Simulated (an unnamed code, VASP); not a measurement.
## Te3As2: VASP beside the unnamed code

```xyz
10
Lattice="7.1787 -2.0099 0.0000 7.1787 2.0099 0.0000 -0.8812 0.0000 9.8597" Properties=species:S:1:pos:R:3 pbc="T T T"
Te    0.1622    0.0000    2.8278
Te   13.3139    0.0000    7.0319
Te   10.8670    0.0000    3.3424
Te    2.6092    0.0000    6.5173
Te    5.3441    0.0000    0.3500
Te    8.1320    0.0000    9.5097
As    2.7847    0.0000    1.3882
As   10.6914    0.0000    8.4715
As    8.4171    0.0000    4.3442
As    5.0590    0.0000    5.5155
```

Alike in both runs: task single point; functional LDA; k mesh 6 × 6 × 2; occupations gaussian, width 0.1 eV; no spin polarisation.

|  | VASP | unnamed code |
| --- | --- | --- |
| version | VASP 6.6.1 | unnamed code |
| potentials or method | VASP PAW LDA potentials, release 64 (Te, As) | scalar-relativistic, plane waves, PAW |
| plane-wave cutoff (eV) | 500 | 420 |
| valence electrons in the cell | 56 | 156 |

|  | VASP | unnamed code | unnamed code less VASP |
| --- | --- | --- | --- |
| gap on the k mesh at the Fermi level (eV) | 0.41 | 0.41 | +0.006 |
| least direct gap on the mesh (eV) | 0.52 | 0.53 | +0.009 |
| pressure (GPa) | -1.7 | -1.9 | -0.18 |
| traceless stress, the component that is largest in VASP (GPa) | -0.43 | -0.45 | -0.018 |
| rms of the force components (eV/Å) | 0.065 | 0.061 | -0.0038 |

LDA's correlation is that of Perdew and Zunger in VASP and of Perdew and Wang (1992) in the unnamed code. Atom by atom the forces differ by 0.023 eV/Å (rms over components). VASP's potentials hold 56 valence electrons a cell and the unnamed code's 156, so a difference there can come from the potentials and not from the codes.

Spin-orbit coupling is off throughout.

Cost of the runs:

|  | VASP | unnamed code |
| --- | --- | --- |
| wall time | not given | 9.5 s |
| run on | 1 core | 2 threads |
| processor | virtual AMD Turin | Intel Xeon 6975P-C (Granite Rapids) |
| launch command | `mpirun -np 1 vasp_std > vasp.out` | `dft run input.yaml --threads 2 --pin off --max-ram 5120MiB --backend cpu --events-out ev --progress --plain --runs-dir out` |

Each time is that of a single run on a host shared with other jobs, which can slow it. A run may also have computed things that aren't shown. The unnamed code was a development build.
